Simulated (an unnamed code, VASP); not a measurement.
**Two plane-wave programs on In2Se**

POSCAR

```
In2Se
1.0
    4.0062318439      0.0000000000      0.0000000000
   -2.0031159220      3.4694985503      0.0000000000
    0.0000000000      0.0000000000     11.7283769302
In Se
2 1
Direct
    0.6666666667      0.3333333333      0.8402328893
    0.6666666667      0.3333333333      0.1597671107
    0.3333333333      0.6666666667      0.0000000000
```

INCAR.step1

```
ALGO = Normal
EDIFF = 1E-4
ENCUT = 520
GGA = PE
ISMEAR = 0
LASPH = True
LCHARG = False
LREAL = False
LWAVE = True
NBANDS = 23
NELM = 100
PREC = Accurate
SIGMA = 0.02
```

File INCAR.step2:

```
ALGO = Normal
EDIFF = 1E-7
ENCUT = 520
ISIF = 2
ISMEAR = 0
ISTART = 1
LASPH = True
LCHARG = False
LMIXTAU = True
LREAL = False
LWAVE = False
METAGGA = R2SCAN
NBANDS = 23
NELM = 100
PREC = Accurate
SIGMA = 0.02
```

File KPOINTS:

```
k-points
0
Gamma
  12 12 4
```

Input for the unnamed code:

```yaml
crystal:
  lattice:
    - [4.0062318439, 0.0, 0.0]
    - [-2.003115922, 3.4694985503, 0.0]
    - [0.0, 0.0, 11.7283769302]
  atoms:
    - { symbol: In, position: [0.6666666667, 0.3333333333, 0.8402328893] }
    - { symbol: In, position: [0.6666666667, 0.3333333333, 0.1597671107] }
    - { symbol: Se, position: [0.3333333333, 0.6666666667, 0.0] }
basis:
  ecutwfc: 500
kpoints:
  mp_grid: { grid: [12, 12, 4] }
  band_path:
    path:
      - [[0.0, 0.0, 0.0], [0.5, 0.0, 0.0], [0.33333333, 0.33333333, 0.0], [0.0, 0.0, 0.0], [0.0, 0.0, 0.5], [0.5, 0.0, 0.5], [0.33333333, 0.33333333, 0.5], [0.0, 0.0, 0.5]]
      - [[0.5, 0.0, 0.5], [0.5, 0.0, 0.0]]
      - [[0.33333333, 0.33333333, 0.5], [0.33333333, 0.33333333, 0.0]]
    npoints: 14
hamiltonian:
  xc: r2scan
scf:
  occupations: { method: gaussian, width: 0.02 }
  n_extra_bands: 7
output:
  forces: true
  stress: true
  eigenvalues: true
  populations: true
  dos: { projected: true, de: 0.02, nscf_kmesh: { grid: [18, 18, 6] } }
  bader: true
```

Alike in both runs: task single point; functional r2SCAN; k mesh 12 × 12 × 4; occupations gaussian, width 0.02 eV; no spin polarisation.

```csv
,VASP,unnamed code
version,VASP 6.6.1,unnamed code
potentials or method,"VASP PAW PBE potentials, release 64 (In_d, Se), cutoff 520 eV","scalar-relativistic, plane waves, PAW"
valence electrons in the cell,32,42
```

The unnamed code gave:

* gap on the k mesh at the Fermi level (eV): 1.16
* least direct gap on the mesh (eV): 1.16
* rms of the force components (eV/Å): 0.065

**Question.** What did VASP give for the same quantities?

**Answer.** gap on the k mesh at the Fermi level (eV): 1.15; least direct gap on the mesh (eV): 1.15; rms of the force components (eV/Å): 0.057.

VASP's potentials were made for PBE, not for r2SCAN. Atom by atom the forces differ by 0.008 eV/Å (rms over components). VASP's potentials hold 32 valence electrons a cell and the unnamed code's 42, so a difference there can come from the potentials and not from the codes.

Run times:

- unnamed code: 158 s of wall time on 1 thread of an Arm Neoverse V2, started by `dft run input.yaml --threads 1 --pin off --max-ram 2048MiB --backend cpu --events-out ev --progress --plain --runs-dir out`.

Each run was timed once on a shared host, so it is rough. A run may also have computed things that aren't shown. The unnamed code was a development build.
